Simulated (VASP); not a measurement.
# ScAl2As3 (P6/mmm) in VASP: a series of runs

The runs below take ScAl2As3 through relaxation of cell and atoms, with PBE.

Everything below comes from runs of VASP 6.6.1. Logs are shortened: lines on timing, memory, paths and dates and some standing lists are left out, and cuts for length are marked.

## Step 1: The cell of the first run

It takes space group P6/mmm (No. 191, hexagonal). The conventional cell has a = 4.359 Å, b = 4.359 Å, c = 7.144 Å, α = 90.00°, β = 90.00°, γ = 120.00°. Within 2.9 Å of Sc (site symmetry 6/mmm) lie 6 As at 2.18 Å and 2 Al at 2.21 Å. Al (site symmetry 6mm) has 1 Sc at 2.21 Å and 1 Al at 2.72 Å within 2.9 Å. As (site symmetry mmm) has 4 As at 2.18 Å and 2 Sc at 2.18 Å within 2.9 Å.

The cell was generated, and may not be a known phase.

## Step 2: Relaxation of cell and atoms, PBE

File INCAR:

```
PREC     = Accurate       # precision mode
ENCUT    = 500            # plane-wave cutoff, eV
EDIFF    = 1E-7           # SCF threshold, eV
ISMEAR   = 0              # smearing method
SIGMA    = 0.2            # smearing width, eV
LREAL    = F              # projectors in reciprocal space
LASPH    = T              # aspherical terms in the spheres
NELM     = 120            # most SCF steps
ALGO     = Normal         # electronic algorithm
ISIF     = 3              # what is computed and relaxed
LWAVE    = F              # write WAVECAR
LCHARG   = F              # write CHGCAR
GGA      = PE             # functional
IBRION   = 2              # ionic algorithm
NSW      = 36             # ionic steps
EDIFFG   = -0.08          # ionic threshold
GGA_COMPAT= F            
NELMIN   = 4
```

File KPOINTS:

```
regular mesh
0
Gamma
  4 4 3
```

File POSCAR:

```
ScAl2As3
1.0
    4.3591544900      0.0000000000      0.0000000000
   -2.1795772500      3.7751385300      0.0000000000
    0.0000000000      0.0000000000      7.1444150000
Sc Al As
1 2 3
Direct
    0.0000000000      0.0000000000      0.0000000000
    0.0000000000      0.0000000000      0.6905138300
    0.0000000000      0.0000000000      0.3094861700
    0.5000000000      0.0000000000      0.0000000000
    0.0000000000      0.5000000000      0.0000000000
    0.5000000000      0.5000000000      0.0000000000
```

Potentials or basis: VASP PAW PBE potentials, release 64 (Sc_sv, Al, As).

Command:

```bash
$ cat potpaw_PBE.64/Sc_sv/POTCAR potpaw_PBE.64/Al/POTCAR potpaw_PBE.64/As/POTCAR > POTCAR
$ mpirun -np 1 vasp_std > vasp.out
```

OUTCAR:

```text
PREC = Accurate
   ENCUT = 500
   EDIFF = 1E-7
   ISMEAR = 0
   LREAL = F
   LASPH = T
   NELM = 120
   ISIF = 3
   GGA = PE
   IBRION = 2
   NSW = 36
   EDIFFG = -0.08
   NELMIN = 4

 ion  position               nearest neighbor table
   1  0.000  0.000  0.000-   6 2.18   6 2.18   4 2.18   4 2.18   5 2.18   5 2.18   2 2.21   3 2.21

   2  0.000  0.000  0.691-   1 2.21   3 2.72   6 3.10   6 3.10   4 3.10   4 3.10   5 3.10   5 3.10

   3  0.000  0.000  0.309-   1 2.21   2 2.72   6 3.10   6 3.10   4 3.10   4 3.10   5 3.10   5 3.10

   4  0.500  0.000  0.000-   5 2.18   5 2.18   1 2.18   1 2.18   6 2.18   6 2.18   3 3.10   2 3.10
                             3 3.10   2 3.10
   5  0.000  0.500  0.000-   4 2.18   4 2.18   6 2.18   6 2.18   1 2.18   1 2.18   2 3.10   3 3.10
                             3 3.10   2 3.10
   6  0.500  0.500  0.000-   1 2.18   1 2.18   5 2.18   5 2.18   4 2.18   4 2.18   3 3.10   2 3.10
                             2 3.10   3 3.10

  LATTYP: Found a hexagonal cell.
 ALAT       =     4.3591544900
 C/A-ratio  =     1.6389451249

  Lattice vectors:

 A1 = (   4.3591544900,   0.0000000000,   0.0000000000)
 A2 = (  -2.1795772500,   3.7751385300,   0.0000000000)
 A3 = (   0.0000000000,   0.0000000000,   7.1444150000)

Analysis of symmetry for initial positions (statically):
=====================================================================
 Subroutine PRICEL returns:
 Original cell was already a primitive cell.

 Routine SETGRP: Setting up the symmetry group for a
 hexagonal supercell.

 Subroutine GETGRP returns: Found 24 space group operations
 (whereof 24 operations were pure point group operations)
 out of a pool of 24 trial point group operations.

The static configuration has the point symmetry D_6h.

Analysis of symmetry for dynamics (positions and initial velocities):
=====================================================================
 Subroutine PRICEL returns:
 Original cell was already a primitive cell.

 Routine SETGRP: Setting up the symmetry group for a
 hexagonal supercell.

 Subroutine GETGRP returns: Found 24 space group operations
 (whereof 24 operations were pure point group operations)
 out of a pool of 24 trial point group operations.

The dynamic configuration has the point symmetry D_6h.

 Subroutine INISYM returns: Found 24 space group operations
 (whereof 24 operations are pure point group operations),
 and found     1 'primitive' translations

----------------------------------------------------------------------------------------

                                     Primitive cell

  volume of cell :     117.5714

  direct lattice vectors                    reciprocal lattice vectors
     4.359154490  0.000000000  0.000000000     0.229402285  0.132445471  0.000000000
    -2.179577250  3.775138530  0.000000000     0.000000000  0.264890942  0.000000000
     0.000000000  0.000000000  7.144415000     0.000000000  0.000000000  0.139969473

  length of vectors
     4.359154490  4.359154495  7.144415000     0.264890942  0.264890942  0.139969473

  position of ions in fractional coordinates (direct lattice)
     0.000000000  0.000000000  0.000000000
     0.000000000  0.000000000  0.690513830
     0.000000000  0.000000000  0.309486170
     0.500000000  0.000000000  0.000000000
     0.000000000  0.500000000  0.000000000
     0.500000000  0.500000000  0.000000000

  ion indices of the primitive-cell ions
   primitive index   ion index
                 1           1
                 2           2
                 3           3
                 4           4
                 5           5
                 6           6

----------------------------------------------------------------------------------------

 KPOINTS: regular mesh

Automatic generation of k-mesh.
 Grid dimensions read from file:
 generate k-points for:    4    4    3

 Generating k-lattice:

  Cartesian coordinates                     Fractional coordinates (reciprocal lattice)
     0.057350571  0.033111368  0.000000000     0.250000000  0.000000000  0.000000000
     0.000000000  0.066222735  0.000000000     0.000000000  0.250000000  0.000000000
     0.000000000  0.000000000  0.046656491     0.000000000  0.000000000  0.333333333

  Length of vectors
     0.066222735  0.066222735  0.046656491

  Shift w.r.t. Gamma in fractional coordinates (k-lattice)
     0.000000000  0.000000000  0.000000000

 Subroutine IBZKPT returns following result:
 ===========================================

 Found      8 irreducible k-points:

 Following reciprocal coordinates:
            Coordinates               Weight
  0.000000  0.000000  0.000000      1.000000
  0.250000  0.000000  0.000000      6.000000
  0.500000  0.000000  0.000000      3.000000
  0.250000  0.250000  0.000000      6.000000
  0.000000  0.000000  0.333333      2.000000
  0.250000  0.000000  0.333333     12.000000
  0.500000  0.000000  0.333333      6.000000
  0.250000  0.250000  0.333333     12.000000
   k-points           NKPTS =      8   k-points in BZ     NKDIM =      8   number of bands    NBANDS=     20
   number of dos      NEDOS =    301   number of ions     NIONS =      6
   total plane-waves  NPLWV =  55296
   dimension x,y,z NGX =    32 NGY =   32 NGZ =   54
   dimension x,y,z NGXF=    64 NGYF=   64 NGZF=  108
   ions per type =               1   2   3
   NGX,Y,Z   is equivalent  to a cutoff of  12.20, 12.20, 12.57 a.u.
   NGXF,Y,Z  is equivalent  to a cutoff of  24.41, 24.41, 25.13 a.u.
 SYSTEM =  unknown system
   PREC   = accura    normal or accurate (medium, high low for compatibility)
   ISTART =      0    job   : 0-new  1-cont  2-samecut
   ICHARG =      2    charge: 1-file 2-atom 10-const
   ISPIN  =      1    spin polarized calculation?
   LNONCOLLINEAR =      F non collinear calculations
   LSORBIT =      F    spin-orbit coupling
   LASPH  =      T    aspherical Exc in radial PAW
   ENCUT  =  500.0 eV  36.75 Ry    6.06 a.u.   7.95  7.95 13.03*2*pi/ulx,y,z
   NELM   =    120;   NELMIN=  4; NELMDL= -5     # of ELM steps
   EDIFF  = 0.1E-06   stopping-criterion for ELM
   LREAL  =      F    real-space projection
   EDIFFG = -.8E-01   stopping-criterion for IOM
   NSW    =     36    number of steps for IOM
   IBRION =      2    ionic relax: 0-MD 1-quasi-New 2-CG
   NFREE  =      1    steps in history (QN), initial steepest desc. (CG)
   ISIF   =      3    stress and relaxation
   ISYM   =      2    0-nonsym 1-usesym 2-fastsym
   POTIM  = 0.5000    time-step for ionic-motion
   TEBEG  =    0.0;   TEEND  =   0.0 temperature during run
   PSTRESS=    0.0 pullay stress
   NELECT =      32.0000    total number of electrons
   NUPDOWN=      -1.0000    fix difference up-down
   EMIN   =  10.00;   EMAX   =-10.00  energy-range for DOS
   EFERMI =   0.00;   METHOD = LEGACY
   ISMEAR =     0;   SIGMA  =   0.20  broadening in eV -4-tet -1-fermi 0-gaus
   EFERMI_NEDOS =   21; number of points for ismear=-14 and -15
   IALGO  =     38    algorithm
   IMIX   =      4    mixing-type and parameters
     AMIX     =   0.40;   BMIX     =  1.00
     AMIX_MAG =   1.60;   BMIX_MAG =  1.00
  volume/ion in A,a.u.               =      19.60       132.24
  Fermi-wavevector in a.u.,A,eV,Ry     =   1.060940  2.004886 15.314636  1.125594
  Thomas-Fermi vector in A             =   2.196339
   LORBIT       =      0    0 simple, 1 ext, 2 COOP (PROOUT), +10 PAW based schemes
   GGA     = PE    functional components
   LHFCALC =     F    Hartree Fock is set to
   AEXX    =    0.0000 exact exchange contribution
   IVDW    =     0    specifies the selected vdW correction
   LEPSILON=     F    determine dielectric tensor
   LRPA    =     F    only Hartree local field effects (RPA)
 conjugate gradient relaxation of ions
 non-spin polarized calculation
 Gauss-broadening in eV      SIGMA  =   0.20
  energy-cutoff  :      500.00
  volume of cell :      117.57
 maximum number of plane-waves:      2996
 NGX is ok and might be reduce to    32

--------------------------------------- Ionic step        1  -------------------------------------------

 number of electron      32.0000000 magnetization

 Free energy of the ion-electron system (eV)
  ---------------------------------------------------
  ext. energy  EPLUGINS =         0.00000000
  ---------------------------------------------------
  free energy    TOTEN  =        -9.92605528 eV

  energy without entropy =       -9.84094459  energy(sigma->0) =       -9.88349994

 E-fermi :   6.2196     XC(G=0):  -9.4967

 val. band max:        6.1175572521   @ k =   0.0000   0.0000   0.0000
 cond. band min:       6.2345242499   @ k =   0.2500   0.0000   0.0000
 fundamental gap:      0.1169669978
 Fermi energy:         6.2196493816

 k-point     1 :       0.0000    0.0000    0.0000
  band No.  band energies     occupation
      1     -41.7342      2.00000
      2     -21.4484      2.00000
      3     -21.4484      2.00000
      4     -20.7767      2.00000
      5     -12.8073      2.00000
      6      -5.2461      2.00000
[... 12 lines left out ...]
     19       8.8043      0.00000
[... 197 lines left out ...]
  energy  without entropy=       -9.8409445923  energy(sigma->0) =       -9.88349994

--------------------------------------- Ionic step        2  -------------------------------------------

 number of electron      31.9999994 magnetization

 E-fermi :  -0.4446     XC(G=0):  -5.9351

 val. band max:       -0.5388612022   @ k =   0.2500   0.0000   0.0000
 cond. band min:      -0.3991953084   @ k =   0.0000   0.0000   0.3333
 fundamental gap:      0.1396658938
 Fermi energy:        -0.4445999340

 k-point     1 :       0.0000    0.0000    0.0000
  band No.  band energies     occupation
      1     -50.8373      2.00000
      2     -29.5007      2.00000
      3     -29.5007      2.00000
      4     -29.3272      2.00000
      5     -11.0367      2.00000
      6      -9.5349      2.00000
[... 12 lines left out ...]
     19       0.1657      0.00002
[... 317 lines left out ...]
  energy  without entropy=      -24.9590357655  energy(sigma->0) =      -24.98466699

--------------------------------------- Ionic step        6  -------------------------------------------

 number of electron      31.9999981 magnetization

 Free energy of the ion-electron system (eV)
  ---------------------------------------------------
  ext. energy  EPLUGINS =         0.00000000
  ---------------------------------------------------
  free energy    TOTEN  =       -25.01630818 eV

  energy without entropy =      -24.96364730  energy(sigma->0) =      -24.98997774

 E-fermi :   1.7080     XC(G=0):  -7.2811

 val. band max:        1.6993604306   @ k =   0.5000   0.0000   0.0000
 cond. band min:       1.8450225626   @ k =   0.0000   0.0000   0.3333
 fundamental gap:      0.1456621320
 Fermi energy:         1.7079709798

 k-point     1 :       0.0000    0.0000    0.0000
  band No.  band energies     occupation
      1     -47.3350      2.00000
      2     -26.0614      2.00000
      3     -26.0614      2.00000
      4     -26.0295      2.00000
      5     -11.3320      2.00000
      6      -7.1385      2.00000
[... 12 lines left out ...]
     19       2.7566      0.00000
[... 193 lines left out ...]
  FREE ENERGIE OF THE ION-ELECTRON SYSTEM (eV)
  ---------------------------------------------------
  free  energy   TOTEN  =       -25.0163081772 eV

  energy  without entropy=      -24.9636472978  energy(sigma->0) =      -24.98997774

 reached required accuracy - stopping structural energy minimisation
```

Run time: 6 min. Hardware: 1 thread of Intel Xeon (Emerald Rapids), shared host; peak memory 0.24 GiB.

What came out:

```
Free energy                           : -25.0163 eV
Relaxed volume                        : 35.39 Å³/atom
Relaxed cell                          : a = 5.511 Å, b = 5.511 Å, c = 8.074 Å, α = 90.00°, β = 90.00°, γ = 120.00°
Space group after relaxing (to 0.1 Å) : P6/mmm (No. 191)
Energy gained by relaxing             : 2515.0 meV/atom
Ionic steps                           : 6
Pressure after relaxing               : 0.2 GPa
Largest force after relaxing          : 0.029 eV/Å
Band gap on the k mesh                : zero (bands 16 and 17 overlap by 0.93 eV)
```

Forces in eV/Å, atoms in the order of the input:
```
Sc   0.000  0.000  0.000
Al   0.000  0.000  0.029
Al   0.000  0.000 -0.029
As   0.000  0.000  0.000
As   0.000  0.000  0.000
As   0.000  0.000  0.000
```

Stress tensor (GPa, compression positive):
```
0.25 0.00 0.00
0.00 0.25 0.00
0.00 0.00 0.03
```

The path:
```
step  energy change (eV)  largest force (eV/Å)  pressure (GPa)  volume (Å³)
   1              0.0000                5.0990           70.56       117.57
   2            -10.9451                1.0437           -5.37       324.85
   3            -14.9419                0.6273            0.54       207.43
   4            -14.9414                0.6721            0.94       205.32
   5            -15.0842                0.1000            0.31       210.77
   6            -15.0903                0.0287            0.18       212.36
```

Final structure:
```
CELL_PARAMETERS angstrom
5.51099 0.00000 0.00000
-2.75549 4.77266 0.00000
0.00000 0.00000 8.07397
ATOMIC_POSITIONS crystal
Sc 0.00000 0.00000 0.00000
Al 0.00000 0.00000 0.66613
Al 0.00000 0.00000 0.33387
As 0.50000 0.00000 0.00000
As 0.00000 0.50000 0.00000
As 0.50000 0.50000 0.00000
```

Caveat: the k points lie up to 0.33 Å⁻¹ apart in the final cell, too coarse for converged energies and pressures of a metal; the volume moved by over 15 % at a fixed basis, so the end points are rough.

## Step 3: Relaxation of cell and atoms, PBE

This run uses another cell than the first one, of 19.30 Å³/atom.

INCAR is that of step 2.

File KPOINTS:

```
Automatic mesh
0
Gamma
  3 3 5
```

File POSCAR:

```
ScAl2As3
1.0
    6.1482774100      0.0000000000      0.0000000000
   -3.0741387000      5.3245644300      0.0000000000
    0.0000000000      0.0000000000      3.5376063300
Sc Al As
1 2 3
Direct
    0.0000000000      0.0000000000      0.5000000000
    0.3333333300      0.6666666700      0.5000000000
    0.6666666700      0.3333333300      0.5000000000
    0.0000000000      0.5000000000      0.0000000000
    0.5000000000      0.0000000000      0.0000000000
    0.5000000000      0.5000000000      0.0000000000
```

Potentials or basis: VASP PAW PBE potentials, release 64 (Sc_sv, Al, As).

Command:

```bash
$ cat potpaw_PBE.64/Sc_sv/POTCAR potpaw_PBE.64/Al/POTCAR potpaw_PBE.64/As/POTCAR > POTCAR
$ mpirun -np 1 vasp_std > vasp.out
```

Run time: 64 s. Hardware: 1 thread of Intel Xeon (Emerald Rapids), shared host; peak memory 0.25 GiB.

The run converged. Its results:

| Item | Value |
| --- | --- |
| Free energy | -27.0215 eV |
| Relaxed volume | 21.27 Å³/atom |
| Relaxed cell | a = 6.337 Å, b = 6.337 Å, c = 3.671 Å, α = 90.00°, β = 90.00°, γ = 120.00° |
| Space group after relaxing (to 0.1 Å) | P6/mmm (No. 191) |
| Energy gained by relaxing | 46.4 meV/atom |
| Ionic steps | 3 |
| Pressure after relaxing | 0.1 GPa |
| Band gap on the k mesh | zero (bands 16 and 17 overlap by 0.90 eV) |

Stress tensor (GPa, compression positive):
```
 0.38  0.00  0.00
 0.00  0.38  0.00
 0.00  0.00 -0.56
```

Step by step:
| step | energy change (eV) | largest force (eV/Å) | pressure (GPa) | volume (Å³) |
| --- | --- | --- | --- | --- |
| 1 | 0.0000 | 0.0000 | 8.11 | 115.81 |
| 2 | -0.2350 | 0.0000 | -2.45 | 132.98 |
| 3 | -0.2782 | 0.0000 | 0.07 | 127.64 |

Final structure:
```
Sc Al As
1.0
     6.33658    0.00000    0.00000
    -3.16829    5.48764    0.00000
     0.00000    0.00000    3.67066
Sc Al As
1 2 3
Cartesian
  -3.1683 5.4876 1.8353
  0.0000 3.6584 1.8353
  3.1683 1.8292 1.8353
  -1.5841 2.7438 0.0000
  0.0000 5.4876 0.0000
  1.5841 2.7438 0.0000
```

Levels at points of the mesh, in eV from the Fermi level:
```tsv
k point	band 14	band 15	band 16	band 17	band 18	band 19
(0.00, 0.00, 0.00)	-0.04	-0.04	0.52	0.52	0.96	0.98
```

Caveat: the k points lie up to 0.38 Å⁻¹ apart in the final cell, too coarse for converged energies and pressures of a metal.

The gap in the log of VASP goes by the Fermi energy; the results here count the filled bands.